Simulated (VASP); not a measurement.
# Sr in VASP: a series of runs, part 2 of 2

VASP 6.6.1. The steps go on from the part before.

## Step 3: Single point, PBEsol

This run uses another cell than the first one, of 51.76 Å³/atom.

Input file INCAR:

```
SYSTEM = Sr
PREC = Accurate ; ENCUT = 520
EDIFF = 1E-7 ; ISMEAR = 0
SIGMA = 0.1 ; LREAL = .FALSE.
LASPH = .TRUE. ; NELM = 80
ALGO = Fast ; ISIF = 2
LWAVE = .FALSE. ; LCHARG = .FALSE.
GGA = PS ; NBANDS = 11
ISYM = 0
```

Input file KPOINTS:

```
regular mesh
0
G
  8 4 28
  0 0 0
```

Input file POSCAR:

```
Sr
1.0
    4.1831297288      0.0000000000      0.0000000000
    0.0000000000     10.2465333634      0.0000000000
    2.0915648644     -3.4155111211      1.2075655375
Sr
1
Direct
    0.0000000000      0.0000000000      0.0000000000
```

Potentials or basis: VASP PAW PBE potentials, release 64 (Sr_sv).

Command:

```console
$ cat potpaw_PBE.64/Sr_sv/POTCAR > POTCAR
$ mpirun -np 1 vasp_std > vasp.out
```

OUTCAR:

```text
SYSTEM = Sr
   PREC = Accurate
   ENCUT = 520
   EDIFF = 1E-7
   ISMEAR = 0
   LREAL = .FALSE.
   LASPH = .TRUE.
   NELM = 80
   ISIF = 2
   GGA = PS
   ISYM = 0

 ion  position               nearest neighbor table
   1  0.000  0.000  0.000-

IMPORTANT INFORMATION: All symmetrisations will be switched off!
NOSYMM: (Re-)initialisation of all symmetry stuff for point group C_1.

----------------------------------------------------------------------------------------

                                     Primitive cell

  volume of cell :      51.7594

  direct lattice vectors                    reciprocal lattice vectors
     4.183129729  0.000000000  0.000000000     0.239055460  0.000000000 -0.414056202
     0.000000000 10.246533363  0.000000000     0.000000000  0.097593983  0.276037468
     2.091564864 -3.415511121  1.207565538     0.000000000  0.000000000  0.828112404

  length of vectors
     4.183129729 10.246533363  4.183129729     0.478110919  0.292781948  0.828112404

  position of ions in fractional coordinates (direct lattice)
     0.000000000  0.000000000  0.000000000

  ion indices of the primitive-cell ions
   primitive index   ion index
                 1           1

----------------------------------------------------------------------------------------

 KPOINTS: regular mesh

Automatic generation of k-mesh.
 Grid dimensions read from file:
 generate k-points for:    8    4   28

 Generating k-lattice:

  Cartesian coordinates                     Fractional coordinates (reciprocal lattice)
     0.029881932  0.000000000 -0.051757025     0.125000000  0.000000000  0.000000000
     0.000000000  0.024398496  0.069009367     0.000000000  0.250000000  0.000000000
     0.000000000  0.000000000  0.029575443     0.000000000  0.000000000  0.035714286

  Length of vectors
     0.059763865  0.073195487  0.029575443

  Shift w.r.t. Gamma in fractional coordinates (k-lattice)
     0.000000000  0.000000000  0.000000000

 -----------------------------------------------------------------------------
|                                                                             |
|           W    W    AA    RRRRR   N    N  II  N    N   GGGG   !!!           |
|           W    W   A  A   R    R  NN   N  II  NN   N  G    G  !!!           |
|           W    W  A    A  R    R  N N  N  II  N N  N  G       !!!           |
|           W WW W  AAAAAA  RRRRR   N  N N  II  N  N N  G  GGG   !            |
|           WW  WW  A    A  R   R   N   NN  II  N   NN  G    G                |
|           W    W  A    A  R    R  N    N  II  N    N   GGGG   !!!           |
|                                                                             |
|     Your reciprocal lattice and k-lattice belong to different lattice       |
|     classes:                                                                |
|                                                                             |
|        The reciprocal lattice is body-centered cubic,                       |
|        whereas your k-lattice is triclinic.                                 |
|                                                                             |
|     Results are often still useful ...                                      |
|                                                                             |
 -----------------------------------------------------------------------------

 WARNING: IBZKPT: internal override: KBLOWUP is changed to .FALSE.
      ... skipping the blow-up phase ...

 Subroutine IBZKPT returns following result:
 ===========================================

 Found    452 irreducible k-points:

 Following reciprocal coordinates:
            Coordinates               Weight
  0.000000  0.000000  0.000000      1.000000
  0.125000  0.000000  0.000000      2.000000
  0.250000  0.000000  0.000000      2.000000
  0.375000  0.000000 -0.000000      2.000000
  0.500000  0.000000  0.000000      1.000000
  0.000000  0.250000 -0.000000      2.000000
[... 16 lines left out ...]
  0.500000  0.000000  0.035714      2.000000
 -0.375000  0.000000  0.035714      2.000000
 [... further k-points ...]
   k-points           NKPTS =    452   k-points in BZ     NKDIM =    452   number of bands    NBANDS=     11
   number of dos      NEDOS =    301   number of ions     NIONS =      1
   total plane-waves  NPLWV =  81920
   dimension x,y,z NGX =    32 NGY =   80 NGZ =   32
   dimension x,y,z NGXF=    64 NGYF=  160 NGZF=   64
   ions per type =               1
   NGX,Y,Z   is equivalent  to a cutoff of  12.72, 12.98, 12.72 a.u.
   NGXF,Y,Z  is equivalent  to a cutoff of  25.43, 25.96, 25.43 a.u.
 SYSTEM =  Sr
   PREC   = accura    normal or accurate (medium, high low for compatibility)
   ISTART =      0    job   : 0-new  1-cont  2-samecut
   ICHARG =      2    charge: 1-file 2-atom 10-const
   ISPIN  =      1    spin polarized calculation?
   LNONCOLLINEAR =      F non collinear calculations
   LSORBIT =      F    spin-orbit coupling
   LASPH  =      T    aspherical Exc in radial PAW
   ENCUT  =  520.0 eV  38.22 Ry    6.18 a.u.   7.78 19.05  7.78*2*pi/ulx,y,z
   NELM   =     80;   NELMIN=  2; NELMDL= -5     # of ELM steps
   EDIFF  = 0.1E-06   stopping-criterion for ELM
   LREAL  =      F    real-space projection
   EDIFFG = 0.1E-05   stopping-criterion for IOM
   NSW    =      0    number of steps for IOM
   IBRION =     -1    ionic relax: 0-MD 1-quasi-New 2-CG
   NFREE  =      0    steps in history (QN), initial steepest desc. (CG)
   ISIF   =      2    stress and relaxation
   ISYM   =      0    0-nonsym 1-usesym 2-fastsym
   POTIM  = 0.5000    time-step for ionic-motion
   TEBEG  =    0.0;   TEEND  =   0.0 temperature during run
   PSTRESS=    0.0 pullay stress
   NELECT =      10.0000    total number of electrons
   NUPDOWN=      -1.0000    fix difference up-down
   EMIN   =  10.00;   EMAX   =-10.00  energy-range for DOS
   EFERMI =   0.00;   METHOD = LEGACY
   ISMEAR =     0;   SIGMA  =   0.10  broadening in eV -4-tet -1-fermi 0-gaus
   EFERMI_NEDOS =   21; number of points for ismear=-14 and -15
   IALGO  =     68    algorithm
   IMIX   =      4    mixing-type and parameters
     AMIX     =   0.40;   BMIX     =  1.00
     AMIX_MAG =   1.60;   BMIX_MAG =  1.00
  volume/ion in A,a.u.               =      51.76       349.29
  Fermi-wavevector in a.u.,A,eV,Ry     =   0.946408  1.788452 12.186582  0.895688
  Thomas-Fermi vector in A             =   2.074403
   LORBIT       =      0    0 simple, 1 ext, 2 COOP (PROOUT), +10 PAW based schemes
   GGA     = PS    functional components
   LHFCALC =     F    Hartree Fock is set to
   AEXX    =    0.0000 exact exchange contribution
   IVDW    =     0    specifies the selected vdW correction
   LEPSILON=     F    determine dielectric tensor
   LRPA    =     F    only Hartree local field effects (RPA)
 non-spin polarized calculation
 RMM-DIIS sequential band-by-band and
 Gauss-broadening in eV      SIGMA  =   0.10
  energy-cutoff  :      520.00
  volume of cell :       51.76
 maximum number of plane-waves:      1411
   NGX = 15   NGY = 37   NGZ = 15

 number of electron      10.0000000 magnetization

 Free energy of the ion-electron system (eV)
  ---------------------------------------------------
  ext. energy  EPLUGINS =         0.00000000
  ---------------------------------------------------
  free energy    TOTEN  =        -1.84321894 eV

  energy without entropy =       -1.83734901  energy(sigma->0) =       -1.84028398

 E-fermi :   1.7206     XC(G=0):  -7.6217

 val. band max:        1.7199127553   @ k =   0.1250   0.5000   0.4643
 cond. band min:       1.7248163276   @ k =  -0.2500   0.5000   0.4286
 fundamental gap:      0.0049035723
 Fermi energy:         1.7205965076

 k-point     1 :       0.0000    0.0000    0.0000
  band No.  band energies     occupation
      1     -34.7161      2.00000
      2     -16.6057      2.00000
      3     -16.6053      2.00000
      4     -16.6051      2.00000
      5      -2.0475      2.00000
      6       4.0997      0.00000
      7       4.0999      0.00000
      8       4.1002      0.00000
      9       5.6746      0.00000
     10       5.6747      0.00000
     11       9.0056      0.00000
[... 309 lines left out ...]
 k-point    24 :      -0.3750    0.0000    0.0357
  band No.  band energies     occupation
      1     -34.6914      2.00000
      2     -16.8208      2.00000
      3     -16.7134      2.00000
      4     -16.6879      2.00000
      5       1.1616      2.00000
      6       2.0434      0.00000
      7       2.7763      0.00000
      8       5.6882      0.00000
      9       6.4404      0.00000
     10       7.0017      0.00000
     11       7.3818      0.00000

 [... further k-points ...]
[... 5 lines left out ...]
  --------------------------------------------------------------------------------------
  -------------------------------------------------------------------------------------
  Total        0.0097108      0.0218684      0.0012234     -0.0007897      0.0026385      0.0040980
  in kB        0.3005915      0.6769231      0.0378710     -0.0244432      0.0816742      0.1268512
  external PRESSURE =       0.3384619 kB  Pullay stress =       0.0000000 kB

 VOLUME and BASIS-vectors are now :
 -----------------------------------------------------------------------------
  energy-cutoff  :      520.00
  volume of cell :       51.76
      direct lattice vectors                 reciprocal lattice vectors
     4.183129729  0.000000000  0.000000000     0.239055460  0.000000000 -0.414056202
     0.000000000 10.246533363  0.000000000     0.000000000  0.097593983  0.276037468
     2.091564864 -3.415511121  1.207565538     0.000000000  0.000000000  0.828112404

 POSITION                                       TOTAL-FORCE (eV/Angst)
 -----------------------------------------------------------------------------------
      0.00000      0.00000      0.00000        -0.000002     -0.000000      0.000000
 -----------------------------------------------------------------------------------
    total drift:                               -0.000002     -0.000000      0.000000

  FREE ENERGIE OF THE ION-ELECTRON SYSTEM (eV)
  ---------------------------------------------------
  free  energy   TOTEN  =        -1.8432189440 eV

  energy  without entropy=       -1.8373490107  energy(sigma->0) =       -1.84028398
```

Run time: 8.5 min. Hardware: 1 thread of Intel Xeon Platinum 8488C (Sapphire Rapids), shared host; peak memory 0.47 GiB.

Results:

| Item | Value |
| --- | --- |
| Free energy | -1.8432 eV |
| Pressure | 0.0 GPa |
| Band gap on the k mesh | zero (bands 5 and 6 overlap by 0.01 eV) |

Levels at points of the mesh, in eV from the Fermi level:
```csv
k point,band 2,band 3,band 4,band 5,band 6,band 7,band 8,band 9
"(0.00, 0.00, 0.00)",-18.33,-18.33,-18.33,-3.77,2.38,2.38,2.38,3.95
"(0.50, 0.00, 0.00)",-18.56,-18.42,-18.41,-0.73,0.27,1.18,5.09,5.41
"(0.00, 0.50, 0.00)",-18.57,-18.36,-18.36,-1.19,0.14,2.21,2.21,5.08
"(0.50, 0.50, 0.00)",-18.57,-18.36,-18.36,-1.19,0.14,2.21,2.21,5.08
"(0.00, 0.00, 0.50)",-18.56,-18.42,-18.41,-0.73,0.26,1.18,5.09,5.41
"(0.50, 0.00, 0.50)",-18.56,-18.42,-18.41,-0.73,0.27,1.18,5.09,5.41
"(0.00, 0.50, 0.50)",-18.57,-18.36,-18.36,-1.19,0.14,2.21,2.21,5.08
"(0.50, 0.50, 0.50)",-18.57,-18.36,-18.36,-1.19,0.14,2.21,2.21,5.08
```

Caveat: the PAW data sets were made with another functional, which shifts forces and pressure a little.
